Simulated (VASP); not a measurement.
ZnH12Cl2O6, 21 atoms in the cell. The cell holds a disordered packing, 21 atoms: a = 6.266 Å, b = 6.266 Å, c = 6.266 Å, α = 90.00°, β = 90.00°, γ = 90.00°. 

* Program: VASP 6.6.1
* Task: single point
* Functional: PBE
* Dispersion: D3(BJ)
* Potentials or basis: VASP PAW PBE potentials, release 64 (O, H, Zn, Cl)
* Cutoff: 520 eV
* k mesh: 1 × 1 × 1
* Occupations: fermi-dirac, width 0.05 eV
* Spin: no spin polarisation
* Dipole correction: no
* Further INCAR settings: ALGO = Normal; EDIFF = 1e-06; NBANDS = 53

Potentials or basis: VASP PAW PBE potentials, release 64 (O, H, Zn, Cl).

Command:

```console
$ cat potpaw_PBE.64/O/POTCAR potpaw_PBE.64/H/POTCAR potpaw_PBE.64/Zn/POTCAR potpaw_PBE.64/Cl/POTCAR > POTCAR
$ mpirun -np 1 vasp_gam > vasp.out
```

Hardware: 1 thread of Intel Xeon 8259CL, on a shared host.

Problem. How long does it take, and how much memory?

Solution. Wall time 36 s on 1 thread of Intel Xeon 8259CL, on a shared host, peak memory 0.32 GiB. Counts: scf iterations 17, k points 1.
